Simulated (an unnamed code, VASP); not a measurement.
# One calculation of CsBr, two programs

```
Cs Br
1.0
     0.00000    4.01244    4.01244
     4.01244    0.00000    4.01244
     4.01244    4.01244    0.00000
Cs Br
1 1
Cartesian
  0.0000 0.0000 0.0000
  2.0062 2.0062 2.0062
```

Alike in both runs: task single point; functional PBE; k mesh 4 × 4 × 4; no spin polarisation.

```csv
,VASP,unnamed code
version,VASP 6.6.1,unnamed code
potentials or method,"VASP PAW PBE potentials, release 64 (Cs_sv, Br)","plane waves, PAW"
plane-wave cutoff (eV),500,420
occupations,"gaussian, width 0.01 eV",fixed
valence electrons in the cell,16,16
```

|  | VASP | unnamed code | unnamed code less VASP |
| --- | --- | --- | --- |
| gap on the k mesh at the Fermi level (eV) | 4.04 | 4.04 | +0.002 |
| pressure (GPa) | 0.5 | 0.5 | -0.02 |

Spin-orbit coupling is off throughout.

Cost of the runs:

|  | VASP | unnamed code |
| --- | --- | --- |
| wall time | not given | 1.4 s |
| run on | 1 core | 2 threads |
| processor | Intel Xeon Platinum 8375C (Ice Lake) | Intel Xeon Platinum 8259CL (Skylake/Cascade Lake) |
| launch command | `mpirun -np 1 vasp_std > vasp.out` | `dft run input.yaml --threads 2 --pin off --max-ram 2764MiB --backend cpu --events-out ev --progress --plain --runs-dir out` |

Each run was timed once on a host shared with other jobs, which can slow it. A run may also have computed things that aren't shown. The unnamed code was a development build. These times show the scale of the cost.
